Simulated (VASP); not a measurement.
# Ge (I4_1/amd) in VASP: single point with r2SCAN

Aim: the single point of Ge with r2SCAN.

Program: VASP 6.6.1. These are calculated values, not measurements. Logs are shortened: lines on timing, memory, paths and dates and some standing lists are left out, and cuts for length are marked.

## (1) The cell of the first run

It takes space group I4_1/amd (No. 141, tetragonal). Conventional cell: a = 5.149 Å, b = 5.149 Å, c = 2.795 Å, α = 90.00°, β = 90.00°, γ = 90.00°. Within 3.5 Å of Ge (site symmetry -4m2) lie 10 Ge at 2.67 to 3.32 Å.

## (2) Single point, r2SCAN

The input, POSCAR:

```
Ge
1.0
   -2.5744900000      2.5744900000      1.3974150000
    2.5744900000     -2.5744900000      1.3974150000
    2.5744900000      2.5744900000     -1.3974150000
Ge
2
Direct
    0.2500000000      0.7500000000      0.5000000000
    0.5000000000      0.5000000000      0.0000000000
```

The input, INCAR.step1:

```
SYSTEM = Ge
PREC = Accurate ; ENCUT = 550
ISMEAR = -1 ; SIGMA = 0.3
LREAL = .FALSE. ; LASPH = .TRUE.
NELM = 120 ; ISYM = 0
NBANDS = 21 ; GGA = PE
ALGO = Normal ; EDIFF = 1E-5
LWAVE = .TRUE. ; LCHARG = .FALSE.
GGA_COMPAT = .FALSE.
```

The input, INCAR.step2:

```
SYSTEM = Ge
PREC = Accurate ; ENCUT = 550
EDIFF = 1E-6 ; ISMEAR = -1
SIGMA = 0.3 ; LREAL = .FALSE.
LASPH = .TRUE. ; NELM = 120
ALGO = Normal ; ISIF = 2
LWAVE = .FALSE. ; LCHARG = .TRUE.
METAGGA = R2SCAN ; LMIXTAU = .TRUE.
LELF = .TRUE. ; LVHAR = .TRUE.
ISYM = 0 ; NBANDS = 21
ISTART = 1 ; GGA_COMPAT = .FALSE.
```

The input, KPOINTS:

```
Automatic mesh
0
G
  12 12 8
  0 0 0
```

Potentials or basis: VASP PAW PBE potentials, release 64 (Ge_d).

Command:

```sh
cat potpaw_PBE.64/Ge_d/POTCAR > POTCAR
cp INCAR.step1 INCAR
mpirun -np 1 vasp_std > vasp.out
cp INCAR.step2 INCAR
mpirun -np 1 vasp_std > vasp.out
```

OUTCAR:

```text
SYSTEM = Ge
   PREC = Accurate
   ENCUT = 550
   EDIFF = 1E-6
   ISMEAR = -1
   LREAL = .FALSE.
   LASPH = .TRUE.
   NELM = 120
   ISIF = 2
   METAGGA = R2SCAN
   ISYM = 0
   ISTART = 1

 ion  position               nearest neighbor table
   1  0.250  0.750  0.500-   2 2.67   2 2.67   2 2.67   2 2.67
   2  0.500  0.500  0.000-   1 2.67   1 2.67   1 2.67   1 2.67

IMPORTANT INFORMATION: All symmetrisations will be switched off!
NOSYMM: (Re-)initialisation of all symmetry stuff for point group C_1.

----------------------------------------------------------------------------------------

                                     Primitive cell

  volume of cell :      37.0483

  direct lattice vectors                    reciprocal lattice vectors
    -2.574490000  2.574490000  1.397415000     0.000000000  0.194213223  0.357803516
     2.574490000 -2.574490000  1.397415000     0.194213223  0.000000000  0.357803516
     2.574490000  2.574490000 -1.397415000     0.194213223  0.194213223  0.000000000

  length of vectors
     3.899841818  3.899841818  3.899841818     0.407114396  0.407114396  0.274658974

  position of ions in fractional coordinates (direct lattice)
     0.250000000  0.750000000  0.500000000
     0.500000000  0.500000000  0.000000000

  ion indices of the primitive-cell ions
   primitive index   ion index
                 1           1
                 2           2

----------------------------------------------------------------------------------------

 KPOINTS: Automatic mesh

Automatic generation of k-mesh.
 Grid dimensions read from file:
 generate k-points for:   12   12    8

 Generating k-lattice:

  Cartesian coordinates                     Fractional coordinates (reciprocal lattice)
     0.000000000  0.016184435  0.029816960     0.083333333  0.000000000 -0.000000000
     0.016184435  0.000000000  0.029816960     0.000000000  0.083333333 -0.000000000
     0.024276653  0.024276653  0.000000000     0.000000000  0.000000000  0.125000000

  Length of vectors
     0.033926200  0.033926200  0.034332372

  Shift w.r.t. Gamma in fractional coordinates (k-lattice)
     0.000000000  0.000000000  0.000000000

 -----------------------------------------------------------------------------
|                                                                             |
|           W    W    AA    RRRRR   N    N  II  N    N   GGGG   !!!           |
|           W    W   A  A   R    R  NN   N  II  NN   N  G    G  !!!           |
|           W    W  A    A  R    R  N N  N  II  N N  N  G       !!!           |
|           W WW W  AAAAAA  RRRRR   N  N N  II  N  N N  G  GGG   !            |
|           WW  WW  A    A  R   R   N   NN  II  N   NN  G    G                |
|           W    W  A    A  R    R  N    N  II  N    N   GGGG   !!!           |
|                                                                             |
|     Your reciprocal lattice and k-lattice belong to different lattice       |
|     classes:                                                                |
|                                                                             |
|        The reciprocal lattice is body-centered tetragonal,                  |
|        whereas your k-lattice is base-centered monoclinic.                  |
|                                                                             |
|     Results are often still useful ...                                      |
|                                                                             |
 -----------------------------------------------------------------------------

 WARNING: IBZKPT: internal override: KBLOWUP is changed to .FALSE.
      ... skipping the blow-up phase ...

 Subroutine IBZKPT returns following result:
 ===========================================

 Found    580 irreducible k-points:

 Following reciprocal coordinates:
            Coordinates               Weight
  0.000000  0.000000  0.000000      1.000000
  0.083333 -0.000000  0.000000      2.000000
  0.166667  0.000000  0.000000      2.000000
  0.250000 -0.000000  0.000000      2.000000
  0.333333  0.000000  0.000000      2.000000
  0.416667  0.000000  0.000000      2.000000
[... 16 lines left out ...]
  0.250000  0.166667  0.000000      2.000000
  0.333333  0.166667  0.000000      2.000000
 [... further k-points ...]
   k-points           NKPTS =    580   k-points in BZ     NKDIM =    580   number of bands    NBANDS=     21
   number of dos      NEDOS =    301   number of ions     NIONS =      2
   total plane-waves  NPLWV =  27000
   dimension x,y,z NGX =    30 NGY =   30 NGZ =   30
   dimension x,y,z NGXF=    60 NGYF=   60 NGZF=   60
   ions per type =               2
   NGX,Y,Z   is equivalent  to a cutoff of  12.79, 12.79, 12.79 a.u.
   NGXF,Y,Z  is equivalent  to a cutoff of  25.58, 25.58, 25.58 a.u.
 SYSTEM =  Ge
   PREC   = accura    normal or accurate (medium, high low for compatibility)
   ISTART =      1    job   : 0-new  1-cont  2-samecut
   ICHARG =      0    charge: 1-file 2-atom 10-const
   ISPIN  =      1    spin polarized calculation?
   LNONCOLLINEAR =      F non collinear calculations
   LSORBIT =      F    spin-orbit coupling
   LASPH  =      T    aspherical Exc in radial PAW
   ENCUT  =  550.0 eV  40.42 Ry    6.36 a.u.   7.46  7.46  7.46*2*pi/ulx,y,z
   NELM   =    120;   NELMIN=  2; NELMDL=  0     # of ELM steps
   EDIFF  = 0.1E-05   stopping-criterion for ELM
   LREAL  =      F    real-space projection
   EDIFFG = 0.1E-04   stopping-criterion for IOM
   NSW    =      0    number of steps for IOM
   IBRION =     -1    ionic relax: 0-MD 1-quasi-New 2-CG
   NFREE  =      0    steps in history (QN), initial steepest desc. (CG)
   ISIF   =      2    stress and relaxation
   ISYM   =      0    0-nonsym 1-usesym 2-fastsym
   POTIM  = 0.5000    time-step for ionic-motion
   TEBEG  =    0.0;   TEEND  =   0.0 temperature during run
   PSTRESS=    0.0 pullay stress
   NELECT =      28.0000    total number of electrons
   NUPDOWN=      -1.0000    fix difference up-down
   EMIN   =  10.00;   EMAX   =-10.00  energy-range for DOS
   EFERMI =   0.00;   METHOD = LEGACY
   ISMEAR =    -1;   SIGMA  =   0.30  broadening in eV -4-tet -1-fermi 0-gaus
   EFERMI_NEDOS =   21; number of points for ismear=-14 and -15
   IALGO  =     38    algorithm
   IMIX   =      4    mixing-type and parameters
     AMIX     =   0.40;   BMIX     =  1.00
     AMIX_MAG =   1.60;   BMIX_MAG =  1.00
  volume/ion in A,a.u.               =      18.52       125.01
  Fermi-wavevector in a.u.,A,eV,Ry     =   1.491208  2.817975 30.255295  2.223701
  Thomas-Fermi vector in A             =   2.603892
   LORBIT       =      0    0 simple, 1 ext, 2 COOP (PROOUT), +10 PAW based schemes
   METAGGA = R2SCAN    functional components
   LHFCALC =     F    Hartree Fock is set to
   AEXX    =    0.0000 exact exchange contribution
   IVDW    =     0    specifies the selected vdW correction
   LEPSILON=     F    determine dielectric tensor
   LRPA    =     F    only Hartree local field effects (RPA)
 non-spin polarized calculation
  energy-cutoff  :      550.00
  volume of cell :       37.05
 maximum number of plane-waves:      1109
 NGX is ok and might be reduce to    30

 number of electron      28.0000028 magnetization

 Free energy of the ion-electron system (eV)
  ---------------------------------------------------
  ext. energy  EPLUGINS =         0.00000000
  ---------------------------------------------------
  free energy    TOTEN  =       -27.13448494 eV

  energy without entropy =      -26.91454929  energy(sigma->0) =      -27.02451712

 E-fermi :   6.6784     XC(G=0): -12.3771

 val. band max:        6.6763358475   @ k =   0.3333   0.1667   0.5000
 cond. band min:       6.6825574940   @ k =  -0.4167   0.1667   0.2500
 fundamental gap:      0.0062216465
 Fermi energy:         6.6783962056

 k-point     1 :       0.0000    0.0000    0.0000
  band No.  band energies     occupation
      1     -18.8045      2.00000
      2     -18.7571      2.00000
      3     -18.7246      2.00000
      4     -18.7217      2.00000
      5     -18.6089      2.00000
      6     -18.6088      2.00000
[... 13 lines left out ...]
     20      18.8189      0.00000
     21      19.7993      0.00000

 k-point     2 :       0.0833   -0.0000    0.0000
  band No.  band energies     occupation
      1     -18.8017      2.00000
      2     -18.7472      2.00000
      3     -18.7180      2.00000
      4     -18.7124      2.00000
      5     -18.6170      2.00000
      6     -18.6158      2.00000
[... 13 lines left out ...]
     20      18.7953      0.00000
     21      19.7731      0.00000

 k-point     3 :       0.1667    0.0000    0.0000
  band No.  band energies     occupation
      1     -18.7930      2.00000
      2     -18.7220      2.00000
      3     -18.7076      2.00000
      4     -18.6841      2.00000
      5     -18.6335      2.00000
      6     -18.6233      2.00000
[... 13 lines left out ...]
     20      17.4302      0.00000
     21      18.1771      0.00000

 k-point     4 :       0.2500   -0.0000    0.0000
  band No.  band energies     occupation
      1     -18.7803      2.00000
      2     -18.6965      2.00000
      3     -18.6947      2.00000
      4     -18.6667      2.00000
      5     -18.6515      2.00000
      6     -18.6206      2.00000
[... 13 lines left out ...]
     20      16.1195      0.00000
     21      18.1111      0.00000

 k-point     5 :       0.3333    0.0000    0.0000
  band No.  band energies     occupation
      1     -18.7684      2.00000
      2     -18.6908      2.00000
      3     -18.6862      2.00000
      4     -18.6775      2.00000
      5     -18.6576      2.00000
      6     -18.6327      2.00000
[... 13 lines left out ...]
     20      15.4081      0.00000
     21      18.9741      0.00000
[... 382 lines left out ...]
     20      16.1311      0.00000
     21      17.3468      0.00000

 k-point    22 :       0.1667    0.1667    0.0000
  band No.  band energies     occupation
      1     -18.7767      2.00000
      2     -18.6931      2.00000
      3     -18.6877      2.00000
      4     -18.6569      2.00000
      5     -18.6494      2.00000
      6     -18.6436      2.00000
[... 13 lines left out ...]
     20      16.0666      0.00000
     21      16.9546      0.00000

 k-point    23 :       0.2500    0.1667    0.0000
  band No.  band energies     occupation
      1     -18.7701      2.00000
      2     -18.7041      2.00000
      3     -18.6769      2.00000
      4     -18.6698      2.00000
      5     -18.6538      2.00000
      6     -18.6469      2.00000
[... 13 lines left out ...]
     20      16.5857      0.00000
     21      17.7484      0.00000

 k-point    24 :       0.3333    0.1667    0.0000
  band No.  band energies     occupation
      1     -18.7637      2.00000
      2     -18.7105      2.00000
      3     -18.6888      2.00000
      4     -18.6650      2.00000
      5     -18.6574      2.00000
      6     -18.6352      2.00000
[... 13 lines left out ...]
     20      18.4768      0.00000
     21      19.2449      0.00000

 [... further k-points ...]

------------------------ aborting loop because EDIFF is reached ----------------------------------------

  FORCE on cell =-STRESS in cart. coord.  units (eV):
  Direction    XX          YY          ZZ          XY          YZ          ZX
  --------------------------------------------------------------------------------------
  -------------------------------------------------------------------------------------
  Total        0.1883486      0.1883495      0.4104066      0.0003162      0.0045005      0.0045010
  in kB        8.1452631      8.1453032     17.7483123      0.0136726      0.1946263      0.1946477
  external PRESSURE =      11.3462929 kB  Pullay stress =       0.0000000 kB

 VOLUME and BASIS-vectors are now :
 -----------------------------------------------------------------------------
  energy-cutoff  :      550.00
  volume of cell :       37.05
      direct lattice vectors                 reciprocal lattice vectors
    -2.574490000  2.574490000  1.397415000     0.000000000  0.194213223  0.357803516
     2.574490000 -2.574490000  1.397415000     0.194213223  0.000000000  0.357803516
     2.574490000  2.574490000 -1.397415000     0.194213223  0.194213223  0.000000000

 POSITION                                       TOTAL-FORCE (eV/Angst)
 -----------------------------------------------------------------------------------
      2.57449      0.00000      0.69871        -0.001017      0.001017     -0.000001
      0.00000      0.00000      1.39742         0.001017     -0.001017      0.000001
 -----------------------------------------------------------------------------------
    total drift:                               -0.000000      0.000000     -0.000000

  FREE ENERGIE OF THE ION-ELECTRON SYSTEM (eV)
  ---------------------------------------------------
  free  energy   TOTEN  =       -27.1344849392 eV

  energy  without entropy=      -26.9145492926  energy(sigma->0) =      -27.02451712
```

Run time: 16 min. Hardware: 1 thread of Intel Xeon Platinum 8559C (Emerald Rapids), shared host; peak memory 0.47 GiB.

Results:

| Item | Value |
| --- | --- |
| Free energy | -27.1345 eV |
| Pressure | 1.1 GPa |
| Band gap on the k mesh | zero (bands 14 and 15 overlap by 5.53 eV) |

Caveat: so wide a smearing shifts energies and pressures; the PAW data sets were made with another functional, which shifts forces and pressure a little.
